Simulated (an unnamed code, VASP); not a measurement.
# Two plane-wave programs on Be

Contents of INCAR:

```
ALGO = Normal ; EDIFF = 1E-7
ENCUT = 520 ; ISIF = 2
ISMEAR = -1 ; LASPH = T
LCHARG = T ; LELF = T
LREAL = F ; LVHAR = T
LWAVE = F ; NBANDS = 10
NELM = 80 ; PREC = Accurate
SIGMA = 0.1
```

KPOINTS

```
k-points
0
Gamma
  12 12 16
```

POSCAR

```
Be
1.0
    3.4226204842      0.0000000000      0.0000000000
   -1.7113102421      2.9640762868      0.0000000000
    0.0000000000      0.0000000000      2.0900042265
Be
3
Direct
    1.0000000000      1.0000000000      1.0000000000
    0.3333333333      0.6666666667      0.5000000000
    0.6666666667      0.3333333333      0.5000000000
```

Input for the unnamed code:

```yaml
crystal:
  lattice:
    - [3.4226204842, 0.0, 0.0]
    - [-1.7113102421, 2.9640762868, 0.0]
    - [0.0, 0.0, 2.0900042265]
  atoms:
    - { symbol: Be, position: [1.0, 1.0, 1.0] }
    - { symbol: Be, position: [0.3333333333, 0.6666666667, 0.5] }
    - { symbol: Be, position: [0.6666666667, 0.3333333333, 0.5] }
hamiltonian:
  xc: lda
  pseudopotentials:
    kind: paw
    paw:
      Be: "pseudopotentials/Be.paw"
basis:
  ecutwfc: 420
  fft_grid_basis: typed
kpoints:
  mp_grid: { grid: [12, 12, 16], shift: [0, 0, 0] }
magnetization:
  spin_polarized: false
scf:
  occupations: { method: fermi_dirac, width: 0.1 }
  lower_state_search: "off"
output:
  stress: true
```

Alike in both runs: task single point; functional LDA; k mesh 12 × 12 × 16; occupations fermi-dirac, width 0.1 eV; no spin polarisation.

```csv
,VASP,unnamed code
version,VASP 6.6.1,unnamed code
potentials or method,"VASP PAW LDA potentials, release 64 (Be), cutoff 520 eV","plane waves (420 eV) with PAW, scalar-relativistic"
valence electrons in the cell,6,6
```

The unnamed code gave:

```
pressure (GPa)                                                : 11.8
traceless stress, the component that is largest in VASP (GPa) : -1.81
```

**Question.** Estimate VASP's values.

**Answer.** Pressure (GPa): 12.3; traceless stress, the component that is largest in VASP (GPa): -1.83.

LDA's correlation is that of Perdew and Zunger in VASP and of Perdew and Wang (1992) in the unnamed code.

Cost of the runs:

- unnamed code: 1.2 s of wall time on 2 threads of an Intel Xeon Platinum 8259CL (Skylake/Cascade Lake).

Each run was timed once on a host shared with other jobs, which can slow it. A run may also have computed things that aren't shown. The unnamed code was a development build.
